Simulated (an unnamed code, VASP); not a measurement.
One calculation of Co, two programs

INCAR

```
PREC = Accurate
ENCUT = 690
EDIFF = 1E-6
ISMEAR = -1
SIGMA = 0.05
LREAL = False
LASPH = True
NELM = 200
ALGO = Normal
ISIF = 2
LWAVE = False
LCHARG = True
ISPIN = 2
MAGMOM = 2 2 2 2
LORBIT = 11
LMAXMIX = 4
GGA = RE
LELF = True
LVHAR = True
NBANDS = 46
GGA_COMPAT = False
```

The input KPOINTS:

```
regular mesh
0
Gamma
  12 12 4
```

File POSCAR:

```
Co
1.0
    2.4705617809      0.0000000000      0.0000000000
   -1.2352808905      2.1395692639      0.0000000000
    0.0000000000      0.0000000000      8.0882338000
Co
4
Direct
    0.6666666667      0.3333333333      0.7500000000
    0.0000000000      0.0000000000      0.5000000000
    0.3333333333      0.6666666667      0.2500000000
    0.0000000000      0.0000000000      0.0000000000
```

input.yaml

```yaml
crystal:
  lattice:
    - [2.4705617809, 0.0, 0.0]
    - [-1.2352808905, 2.1395692639, 0.0]
    - [0.0, 0.0, 8.0882338]
  atoms:
    - { symbol: Co, position: [0.6666666667, 0.3333333333, 0.75], spin: 2.0 }
    - { symbol: Co, position: [0.0, 0.0, 0.5], spin: 2.0 }
    - { symbol: Co, position: [0.3333333333, 0.6666666667, 0.25], spin: 2.0 }
    - { symbol: Co, position: [0.0, 0.0, 0.0], spin: 2.0 }
hamiltonian:
  xc: revpbe
  pseudopotentials: { kind: paw }
magnetization:
  spin_polarized: true
kpoints:
  mp_grid: { grid: [12, 12, 4] }
  band_path:
    path:
      - [[0.0, 0.0, 0.0], [0.5, 0.0, 0.0], [0.3333333333, 0.3333333333, 0.0], [0.0, 0.0, 0.0], [0.0, 0.0, 0.5], [0.5, 0.0, 0.5], [0.3333333333, 0.3333333333, 0.5], [0.0, 0.0, 0.5]]
      - [[0.5, 0.0, 0.5], [0.5, 0.0, 0.0]]
      - [[0.3333333333, 0.3333333333, 0.0], [0.3333333333, 0.3333333333, 0.5]]
    npoints: 14
scf:
  occupations: { method: fermi_dirac, width: 0.05 }
  n_extra_bands: 10
output:
  forces: true
  stress: true
  eigenvalues: true
  fatbands: true
```

Alike in both runs: functional revPBE; k mesh 12 × 12 × 4; occupations fermi-dirac, width 0.05 eV; collinear spin.

```csv
,VASP,unnamed code
version,VASP 6.6.1,unnamed code
potentials or method,"VASP PAW PBE potentials, release 64 (Co_sv)",unnamed-code PAW
plane-wave cutoff (eV),690,420
valence electrons in the cell,68,68
task,single point,band structure
```

The unnamed code gave:

- gap on the k mesh at the Fermi level (eV): none
- pressure (GPa): 9.0
- traceless stress, the component that is largest in VASP (GPa): -2.60
- net moment per atom (μB): 1.66
- size of the moment on the site where the two differ most (μB): 1.72

Problem. Which values does VASP return?

Solution. gap on the k mesh at the Fermi level (eV): none; pressure (GPa): 7.6; traceless stress, the component that is largest in VASP (GPa): -2.61; net moment per atom (μB): 1.66; size of the moment on the site where the two differ most (μB): 1.72.

VASP's potentials were made for PBE, not for revPBE. Site moments also hang on the region over which each program counts them. A gap of «none» marks a metal or a gap that the smearing closes.

Cost of the runs:

|  | VASP | unnamed code |
| --- | --- | --- |
| wall time | not given | 20 s |
| run on | 1 core | 2 threads |
| processor | Intel Xeon Platinum 8559C (Emerald Rapids) | Arm Neoverse V1 |
| launch command | `mpirun -np 1 vasp_std > vasp.out` | `dft run input.yaml --threads 2 --pin off --max-ram 5632MiB --backend cpu --events-out ev --progress --plain --runs-dir out` |

Each run was timed once on a host shared with other jobs, which can slow it. A run may also have computed things that aren't shown. The unnamed code was a development build. These times show the scale of the cost.
